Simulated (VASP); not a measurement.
A run of VASP 6.6.1 is set up as follows.

File INCAR:

```
  PREC = Accurate
  ENCUT = 520
  EDIFF = 1E-7
  ISMEAR = -1
  SIGMA = 0.06122561905347299
  LREAL = False
  LASPH = True
  NELM = 80
  ALGO = Normal
  ISIF = 2
  LWAVE = False
  LCHARG = True
  GGA = PE
  LELF = True
  LVHAR = True
  NBANDS = 20
```

Contents of KPOINTS:

```
regular mesh
0
Gamma
  33 33 33
```

File POSCAR:

```
PO3
1.0
    3.3322417600      0.0000000000      0.0000000000
    0.0000000000      3.3322417600      0.0000000000
    0.0000000000      0.0000000000      3.3322417600
P O
1 3
Direct
    0.0000000000      0.0000000000      0.0000000000
    0.5000000000      0.0000000000      0.0000000000
    0.0000000000      0.5000000000      0.0000000000
    0.0000000000      0.0000000000      0.5000000000
```

Potentials or basis: VASP PAW PBE potentials, release 64 (P, O).

The run is started by

```sh
$ cat potpaw_PBE.64/P/POTCAR potpaw_PBE.64/O/POTCAR > POTCAR
$ mpirun -np 1 vasp_std > vasp.out
```

(1) Predict the band gap on the k mesh.

(2) Predict the pressure.

Answers

(1) zero (an odd number of electrons rules out a gap without spin polarisation).

(2) -1.4 GPa.

Caveat: an odd number of electrons without spin polarisation forces a metal; a magnetic or distorted state may lie lower.

Timing: the PBE single point behind this (4 atoms in its input) needed 16 min (wall time) on one MPI rank of AMD EPYC (Zen 3). The host was shared, so the time is rough.
